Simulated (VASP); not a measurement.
LaGa3Pd, 10 atoms in the cell. It takes space group Cmcm (No. 63, orthorhombic). The conventional cell has a = 6.380 Å, b = 10.309 Å, c = 5.895 Å, α = 90.00°, β = 90.00°, γ = 90.00°. La (site symmetry m2m) has 12 Ga at 3.13 to 3.41 Å and 5 Pd at 3.27 to 3.65 Å within 4.1 Å. Ga (site symmetry m2m) has 1 Pd at 2.47 Å and 4 Ga at 2.64 Å and 4 La at 3.13 to 3.27 Å within 3.3 Å. Within 3.7 Å of Ga (site symmetry 2) lie 2 Pd at 2.54 Å and 6 Ga at 2.64 to 3.63 Å and 4 La at 3.35 to 3.41 Å. Within 3.4 Å of Pd (site symmetry m2m) lie 5 Ga at 2.47 to 2.54 Å and 3 La at 3.27 to 3.38 Å. 

* Program: VASP 6.6.1
* Task: single point
* Functional: PBEsol
* Potentials or basis: VASP PAW PBE potentials, release 64 (La, Ga_d, Pd)
* Cutoff: 500 eV
* k mesh: 4 × 4 × 4
* Occupations: gaussian, width 0.1 eV
* Spin: no spin polarisation
* Dipole correction: no
* Further INCAR settings: ALGO = Normal; EDIFF = 1e-06; NBANDS = 71

Potentials or basis: VASP PAW PBE potentials, release 64 (La, Ga_d, Pd).

Command:

```sh
$ cat potpaw_PBE.64/La/POTCAR potpaw_PBE.64/Ga_d/POTCAR potpaw_PBE.64/Pd/POTCAR > POTCAR
$ mpirun -np 1 vasp_std > vasp.out
```

Hardware: 1 thread of Intel(R) Xeon(R) Platinum 8259CL CPU @ 2.50GHz (Skylake/Cascade Lake) (shared host).

Q: Estimate the wall time of this run.

A: Wall time 6.8 min on 1 thread of Intel(R) Xeon(R) Platinum 8259CL CPU @ 2.50GHz (Skylake/Cascade Lake), on a shared host, peak memory 0.47 GiB. Counts: scf iterations 16, k points 21.
